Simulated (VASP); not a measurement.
# Pb (P6_3/mmc) in VASP: single point with PBE

Aim: the single point of Pb with PBE.

Program: VASP 6.6.1. These are calculated values, not measurements. Logs are shortened: lines on timing, memory, paths and dates and some standing lists are left out, and cuts for length are marked.

### 1 The cell of the first run

It takes space group P6_3/mmc (No. 194, hexagonal). The conventional cell has a = 2.720 Å, b = 2.720 Å, c = 4.297 Å, α = 90.00°, β = 90.00°, γ = 120.00°. Within 3.5 Å of Pb (site symmetry -6m2) lie 12 Pb at 2.66 to 2.72 Å.

### 2 Single point, PBE

Input file INCAR:

```
SYSTEM = Pb
  PREC = Accurate
  ENCUT = 520
  EDIFF = 1E-7
  ISMEAR = 0
  SIGMA = 0.1
  LREAL = .False.
  LASPH = .True.
  NELM = 100
  ALGO = Fast
  ISIF = 2
  LWAVE = .False.
  LCHARG = .True.
  GGA = PE
  LELF = .True.
  LVHAR = .True.
  NBANDS = 21
```

Input file KPOINTS:

```
Automatic mesh
0
Gamma
  6 6 4
  0 0 0
```

Input file POSCAR:

```
Pb
1.0
    2.7199967399      0.0000000000      0.0000000000
   -1.3599983699      2.3555862750      0.0000000000
    0.0000000000      0.0000000000      4.2967707664
Pb
2
Direct
    0.3333333333      0.6666666667      0.2500000000
    0.6666666667      0.3333333333      0.7500000000
```

Potentials or basis: VASP PAW PBE potentials, release 64 (Pb_d).

Launch:

```
$ cat potpaw_PBE.64/Pb_d/POTCAR > POTCAR
$ mpirun -np 1 vasp_std > vasp.out
```

OUTCAR:

```text
SYSTEM = Pb
   PREC = Accurate
   ENCUT = 520
   EDIFF = 1E-7
   ISMEAR = 0
   LREAL = .False.
   LASPH = .True.
   NELM = 100
   ISIF = 2
   GGA = PE

 ion  position               nearest neighbor table
   1  0.333  0.667  0.250-   2 2.66   2 2.66   2 2.66   2 2.66   2 2.66   2 2.66   2 3.81   2 3.81
                             2 3.81   2 3.81   2 3.81   2 3.81
   2  0.667  0.333  0.750-   1 2.66   1 2.66   1 2.66   1 2.66   1 2.66   1 2.66   1 3.81   1 3.81
                             1 3.81   1 3.81   1 3.81   1 3.81

  LATTYP: Found a hexagonal cell.
 ALAT       =     2.7199967399
 C/A-ratio  =     1.5796970281

  Lattice vectors:

 A1 = (   2.7199967399,   0.0000000000,   0.0000000000)
 A2 = (  -1.3599983699,   2.3555862750,   0.0000000000)
 A3 = (   0.0000000000,   0.0000000000,   4.2967707664)

Analysis of symmetry for initial positions (statically):
=====================================================================
 Subroutine PRICEL returns:
 Original cell was already a primitive cell.

 Routine SETGRP: Setting up the symmetry group for a
 hexagonal supercell.

 Subroutine GETGRP returns: Found 24 space group operations
 (whereof 12 operations were pure point group operations)
 out of a pool of 24 trial point group operations.

The static configuration has the point symmetry D_3d.
 The point group associated with its full space group is D_6h.

Analysis of symmetry for dynamics (positions and initial velocities):
=====================================================================
 Subroutine PRICEL returns:
 Original cell was already a primitive cell.

 Routine SETGRP: Setting up the symmetry group for a
 hexagonal supercell.

 Subroutine GETGRP returns: Found 24 space group operations
 (whereof 12 operations were pure point group operations)
 out of a pool of 24 trial point group operations.

The dynamic configuration has the point symmetry D_3d.
 The point group associated with its full space group is D_6h.

 Subroutine INISYM returns: Found 24 space group operations
 (whereof 12 operations are pure point group operations),
 and found     1 'primitive' translations

----------------------------------------------------------------------------------------

                                     Primitive cell

  volume of cell :      27.5302

  direct lattice vectors                    reciprocal lattice vectors
     2.719996740  0.000000000  0.000000000     0.367647499  0.212261383  0.000000000
    -1.359998370  2.355586275  0.000000000     0.000000000  0.424522766  0.000000000
     0.000000000  0.000000000  4.296770766     0.000000000  0.000000000  0.232732918

  length of vectors
     2.719996740  2.719996740  4.296770766     0.424522766  0.424522766  0.232732918

  position of ions in fractional coordinates (direct lattice)
     0.333333333  0.666666667  0.250000000
     0.666666667  0.333333333  0.750000000

  ion indices of the primitive-cell ions
   primitive index   ion index
                 1           1
                 2           2

----------------------------------------------------------------------------------------

 KPOINTS: Automatic mesh

Automatic generation of k-mesh.
 Grid dimensions read from file:
 generate k-points for:    6    6    4

 Generating k-lattice:

  Cartesian coordinates                     Fractional coordinates (reciprocal lattice)
     0.061274583  0.035376897  0.000000000     0.166666667  0.000000000  0.000000000
     0.000000000  0.070753794  0.000000000     0.000000000  0.166666667  0.000000000
     0.000000000  0.000000000  0.058183230     0.000000000  0.000000000  0.250000000

  Length of vectors
     0.070753794  0.070753794  0.058183230

  Shift w.r.t. Gamma in fractional coordinates (k-lattice)
     0.000000000  0.000000000  0.000000000

 Subroutine IBZKPT returns following result:
 ===========================================

 Found     21 irreducible k-points:

 Following reciprocal coordinates:
            Coordinates               Weight
  0.000000  0.000000  0.000000      1.000000
  0.166667  0.000000  0.000000      6.000000
  0.333333  0.000000  0.000000      6.000000
  0.500000  0.000000  0.000000      3.000000
  0.166667  0.166667  0.000000      6.000000
  0.333333  0.166667  0.000000     12.000000
[... 13 lines left out ...]
  0.333333  0.166667  0.500000     12.000000
  0.333333  0.333333  0.500000      2.000000
   k-points           NKPTS =     21   k-points in BZ     NKDIM =     21   number of bands    NBANDS=     21
   number of dos      NEDOS =    301   number of ions     NIONS =      2
   total plane-waves  NPLWV =  12800
   dimension x,y,z NGX =    20 NGY =   20 NGZ =   32
   dimension x,y,z NGXF=    40 NGYF=   40 NGZF=   64
   ions per type =               2
   NGX,Y,Z   is equivalent  to a cutoff of  12.22, 12.22, 12.38 a.u.
   NGXF,Y,Z  is equivalent  to a cutoff of  24.45, 24.45, 24.76 a.u.
 SYSTEM =  Pb
   PREC   = accura    normal or accurate (medium, high low for compatibility)
   ISTART =      0    job   : 0-new  1-cont  2-samecut
   ICHARG =      2    charge: 1-file 2-atom 10-const
   ISPIN  =      1    spin polarized calculation?
   LNONCOLLINEAR =      F non collinear calculations
   LSORBIT =      F    spin-orbit coupling
   LASPH  =      T    aspherical Exc in radial PAW
   ENCUT  =  520.0 eV  38.22 Ry    6.18 a.u.   5.06  5.06  7.99*2*pi/ulx,y,z
   NELM   =    100;   NELMIN=  2; NELMDL= -5     # of ELM steps
   EDIFF  = 0.1E-06   stopping-criterion for ELM
   LREAL  =      F    real-space projection
   EDIFFG = 0.1E-05   stopping-criterion for IOM
   NSW    =      0    number of steps for IOM
   IBRION =     -1    ionic relax: 0-MD 1-quasi-New 2-CG
   NFREE  =      0    steps in history (QN), initial steepest desc. (CG)
   ISIF   =      2    stress and relaxation
   ISYM   =      2    0-nonsym 1-usesym 2-fastsym
   POTIM  = 0.5000    time-step for ionic-motion
   TEBEG  =    0.0;   TEEND  =   0.0 temperature during run
   PSTRESS=    0.0 pullay stress
   NELECT =      28.0000    total number of electrons
   NUPDOWN=      -1.0000    fix difference up-down
   EMIN   =  10.00;   EMAX   =-10.00  energy-range for DOS
   EFERMI =   0.00;   METHOD = LEGACY
   ISMEAR =     0;   SIGMA  =   0.10  broadening in eV -4-tet -1-fermi 0-gaus
   EFERMI_NEDOS =   21; number of points for ismear=-14 and -15
   IALGO  =     68    algorithm
   IMIX   =      4    mixing-type and parameters
     AMIX     =   0.40;   BMIX     =  1.00
     AMIX_MAG =   1.60;   BMIX_MAG =  1.00
  volume/ion in A,a.u.               =      13.77        92.89
  Fermi-wavevector in a.u.,A,eV,Ry     =   1.646358  3.111166 36.878525  2.710495
  Thomas-Fermi vector in A             =   2.736000
   LORBIT       =      0    0 simple, 1 ext, 2 COOP (PROOUT), +10 PAW based schemes
   GGA     = PE    functional components
   LHFCALC =     F    Hartree Fock is set to
   AEXX    =    0.0000 exact exchange contribution
   IVDW    =     0    specifies the selected vdW correction
   LEPSILON=     F    determine dielectric tensor
   LRPA    =     F    only Hartree local field effects (RPA)
 non-spin polarized calculation
 RMM-DIIS sequential band-by-band and
 Gauss-broadening in eV      SIGMA  =   0.10
  energy-cutoff  :      520.00
  volume of cell :       27.53
 maximum number of plane-waves:       759
   NGX = 11   NGY = 11   NGZ = 15

 number of electron      28.0000008 magnetization

 Free energy of the ion-electron system (eV)
  ---------------------------------------------------
  ext. energy  EPLUGINS =         0.00000000
  ---------------------------------------------------
  free energy    TOTEN  =         5.89002700 eV

  energy without entropy =        5.89553661  energy(sigma->0) =        5.89278181

 E-fermi :  21.9128     XC(G=0): -14.6203

 val. band max:       21.8943888778   @ k =   0.3333   0.3333   0.0000
 cond. band min:      21.9568466752   @ k =   0.1667   0.1667   0.2500
 fundamental gap:      0.0624577975
 Fermi energy:        21.9128469570

 k-point     1 :       0.0000    0.0000    0.0000
  band No.  band energies     occupation
      1      -0.1474      2.00000
      2       0.3143      2.00000
      3       1.2735      2.00000
      4       1.2735      2.00000
      5       1.2805      2.00000
      6       1.5320      2.00000
[... 13 lines left out ...]
     20      34.9944      0.00000
     21      35.8407      0.00000

 k-point     2 :       0.1667    0.0000    0.0000
  band No.  band energies     occupation
      1       0.1487      2.00000
      2       0.7134      2.00000
      3       1.1920      2.00000
      4       1.3901      2.00000
      5       1.5111      2.00000
      6       1.5449      2.00000
[... 13 lines left out ...]
     20      34.3043      0.00000
     21      36.5742      0.00000

 k-point     3 :       0.3333    0.0000    0.0000
  band No.  band energies     occupation
      1      -0.0831      2.00000
      2       0.5227      2.00000
      3       0.5743      2.00000
      4       1.1570      2.00000
      5       1.6651      2.00000
      6       1.9879      2.00000
[... 13 lines left out ...]
     20      32.8994      0.00000
     21      37.0831      0.00000

 k-point     4 :       0.5000    0.0000    0.0000
  band No.  band energies     occupation
      1      -0.3171      2.00000
      2       0.1752      2.00000
      3       0.3402      2.00000
      4       1.0020      2.00000
      5       1.8164      2.00000
      6       1.9196      2.00000
[... 13 lines left out ...]
     20      30.9513      0.00000
     21      38.8179      0.00000

 k-point     5 :       0.1667    0.1667    0.0000
  band No.  band energies     occupation
      1       0.4456      2.00000
      2       0.5545      2.00000
      3       0.8181      2.00000
      4       1.2015      2.00000
      5       1.5997      2.00000
      6       1.6518      2.00000
[... 13 lines left out ...]
     20      33.7368      0.00000
     21      35.3077      0.00000

 k-point     6 :       0.3333    0.1667    0.0000
  band No.  band energies     occupation
      1       0.1687      2.00000
      2       0.2017      2.00000
      3       0.6699      2.00000
      4       1.0876      2.00000
      5       1.7600      2.00000
      6       1.8812      2.00000
[... 13 lines left out ...]
     20      34.6221      0.00000
     21      37.8508      0.00000

 k-point     7 :       0.3333    0.3333    0.0000
  band No.  band energies     occupation
      1       0.0265      2.00000
      2       0.8328      2.00000
      3       0.8328      2.00000
      4       1.3619      2.00000
      5       1.3619      2.00000
      6       1.4459      2.00000
[... 13 lines left out ...]
     20      37.9627      0.00000
     21      40.3517      0.00000
[... 219 lines left out ...]
      1       0.2114      2.00000
      2       0.2114      2.00000
      3       0.6709      2.00000
      4       0.6709      2.00000
      5       1.9712      2.00000
      6       1.9712      2.00000
[... 13 lines left out ...]
     20      30.1874      0.00000
     21      36.8660      0.00000

 k-point    18 :       0.5000    0.0000    0.5000
  band No.  band energies     occupation
      1      -0.0247      2.00000
      2      -0.0247      2.00000
      3       0.3950      2.00000
      4       0.3950      2.00000
      5       2.0456      2.00000
      6       2.0456      2.00000
[... 13 lines left out ...]
     20      30.1134      0.00000
     21      35.3017      0.00000

 k-point    19 :       0.1667    0.1667    0.5000
  band No.  band energies     occupation
      1       0.4593      2.00000
      2       0.4593      2.00000
      3       1.1818      2.00000
      4       1.1818      2.00000
      5       1.5387      2.00000
      6       1.5387      2.00000
[... 13 lines left out ...]
     20      34.2657      0.00000
     21      35.9777      0.00000

 k-point    20 :       0.3333    0.1667    0.5000
  band No.  band energies     occupation
      1       0.2221      2.00000
      2       0.2221      2.00000
      3       0.8110      2.00000
      4       0.8110      2.00000
      5       1.8101      2.00000
      6       1.8101      2.00000
[... 13 lines left out ...]
     20      34.0465      0.00000
     21      35.5028      0.00000

 k-point    21 :       0.3333    0.3333    0.5000
  band No.  band energies     occupation
      1       0.3721      2.00000
      2       0.3721      2.00000
      3       1.1938      2.00000
      4       1.1938      2.00000
      5       1.7074      2.00000
      6       1.7074      2.00000
[... 13 lines left out ...]
     20      32.6154      0.00000
     21      35.3343      0.00000

------------------------ aborting loop because EDIFF is reached ----------------------------------------

  FORCE on cell =-STRESS in cart. coord.  units (eV):
  Direction    XX          YY          ZZ          XY          YZ          ZX
  --------------------------------------------------------------------------------------
  -------------------------------------------------------------------------------------
  Total       43.6876861     43.6876861     47.5301818      0.0000000      0.0000000     -0.0000000
  in kB     2542.4946184   2542.4946185   2766.1165492      0.0000001      0.0000000     -0.0000000
  external PRESSURE =    2617.0352621 kB  Pullay stress =       0.0000000 kB

 VOLUME and BASIS-vectors are now :
 -----------------------------------------------------------------------------
  energy-cutoff  :      520.00
  volume of cell :       27.53
      direct lattice vectors                 reciprocal lattice vectors
     2.719996740  0.000000000  0.000000000     0.367647499  0.212261383  0.000000000
    -1.359998370  2.355586275  0.000000000     0.000000000  0.424522766  0.000000000
     0.000000000  0.000000000  4.296770766     0.000000000  0.000000000  0.232732918

 POSITION                                       TOTAL-FORCE (eV/Angst)
 -----------------------------------------------------------------------------------
     -0.00000      1.57039      1.07419        -0.000000      0.000000      0.000000
      1.36000      0.78520      3.22258         0.000000     -0.000000      0.000000
 -----------------------------------------------------------------------------------
    total drift:                               -0.000000      0.000000      0.000000

  FREE ENERGIE OF THE ION-ELECTRON SYSTEM (eV)
  ---------------------------------------------------
  free  energy   TOTEN  =         5.8900270020 eV

  energy  without entropy=        5.8955366103  energy(sigma->0) =        5.89278181
```

Run time: 30 s. Hardware: 1 thread of Intel Xeon 8259CL, shared host; peak memory 0.14 GiB.

What came out:

* Free energy: 5.8900 eV
* Pressure: 261.7 GPa
* Band gap on the k mesh: zero (band 14 reaches 28.69 eV, above the bottom of band 15 at 17.53 eV)

Caveat: the k points lie up to 0.44 Å⁻¹ apart; spin-orbit coupling is left out, which moves the levels of the heavy elements.
